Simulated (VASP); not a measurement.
A run of VASP 6.6.1:

INCAR

```
SYSTEM = CS2
PREC     = Accurate       ! precision mode
ENCUT    = 520            ! plane-wave cutoff, eV
EDIFF    = 1E-6           ! SCF threshold, eV
ISMEAR   = -1             ! smearing method
SIGMA    = 0.02           ! smearing width, eV
LREAL    = Auto         
LASPH    = .TRUE.         ! aspherical terms in the spheres
NELM     = 80             ! most SCF steps
ALGO     = Normal         ! electronic algorithm
ISIF     = 2              ! what is computed and relaxed
LWAVE    = .FALSE.        ! write WAVECAR
LCHARG   = .TRUE.         ! write CHGCAR
GGA      = PE             ! functional
IVDW     = 12             ! dispersion correction
LELF     = .TRUE.         ! ELF
LVHAR    = .TRUE.       
NBANDS   = 82             ! bands
```

KPOINTS

```
Automatic mesh
0
G
  1 1 1
  0 0 0
```

File POSCAR:

```
CS2
1.0
    9.2831780000      0.0000000000      0.0000000000
    0.0000000000      9.2831780000      0.0000000000
    0.0000000000      0.0000000000      9.2831780000
S C
16 8
Direct
    0.5048271185      0.2267003821      0.7034444454
    0.6894837091      0.1563257755      0.4270304846
    0.8811314401      0.5344182779      0.4810744769
    0.9466801132      0.3654028825      0.7661815814
    0.3213339225      0.9545330274      0.3488675969
    0.4936348307      0.8605889061      0.0692327563
    0.9758834744      0.9127800846      0.2363953379
    0.7767059944      1.1237315497      0.0710424814
    0.4774765711      0.6992648423      0.5757834224
    0.2816600091      0.4738032600      0.4174109341
    0.9772946291      0.4664027772      0.1055242073
    0.6419353372      0.4740617922      0.0247005928
    0.2253323162      0.1383685630      0.9367266253
    0.1263360457      0.0970572793      0.6209080554
   -0.2111022755      0.7675496473      0.8005017247
    0.1239230789      0.7803685333      0.8570664055
    0.5883222319      0.1953102698      0.5651189711
    0.9129524393      0.4535838912      0.6250876586
    0.4098380964      0.9135987697      0.2094864496
    0.8694113158      1.0177441389      0.1550977478
    0.3935397985      0.5774315649      0.4951644792
    0.8071158390      0.4704423421      0.0683063494
    0.1799706954      0.1220379486      0.7791189612
   -0.0441551374      0.7765659562      0.8268612322
```

Potentials or basis: VASP PAW PBE potentials, release 64 (S, C).

Command:

```console
$ cat potpaw_PBE.64/S/POTCAR potpaw_PBE.64/C/POTCAR > POTCAR
$ mpirun -np 1 vasp_gam > vasp.out
```

Hardware: 1 thread of Intel(R) Xeon(R) Platinum 8488C (Sapphire Rapids), on a shared host.

Question: How long does it take, and how much memory?

Answer: Wall time 2.2 min on 1 thread of Intel(R) Xeon(R) Platinum 8488C (Sapphire Rapids), with other jobs on the host, peak memory 0.64 GiB. Counts: scf iterations 19, k points 1.
